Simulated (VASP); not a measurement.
## BaSr: single point with PBE

BaSr, a sheet with vacuum:

```xyz
2
Lattice="4.3599 0.0000 0.0000 -2.1799 3.7757 0.0000 0.0000 0.0000 28.4149" Properties=species:S:1:pos:R:3 pbc="T T T"
Ba    2.1799    1.2586   10.2023
Sr    0.0000    2.5172    6.7977
```

```yaml
Program: VASP 6.6.1
Task: single point
Functional: PBE
Potentials_or_basis: VASP PAW PBE potentials, release 64 (Ba_sv, Sr_sv)
Cutoff: 400 eV
k_mesh: 6 × 6 × 1
Occupations: gaussian, width 0.1 eV
Spin: no spin polarisation
Dipole_correction: yes
Further_INCAR_settings: ALGO = Normal; EDIFF = 1e-06; NBANDS = 17; NELMDL = -8
```

```json
{"Largest force": "0.033 eV/Å", "Band gap on the k mesh": "zero (bands 10 and 11 overlap by 0.06 eV)"}
```

Forces on the atoms (eV/Å):
```
Ba   0.000  0.000 -0.033
Sr   0.000  0.000  0.033
```

Levels at points of the mesh, in eV from the Fermi level:
```
           k point  band 8  band 9  band 10  band 11  band 12  band 13
(0.00, 0.00, 0.00)  -14.01   -2.96    -1.74     0.21     0.39     1.45
(0.50, 0.00, 0.00)  -14.12   -0.85    -0.66     0.01     0.50     0.87
```

Run time: 96 s on 1 thread of Intel Xeon 8481C (shared host), peak memory 0.37 GiB.

Caveat: spin-orbit coupling is left out, which moves the levels of the heavy elements.
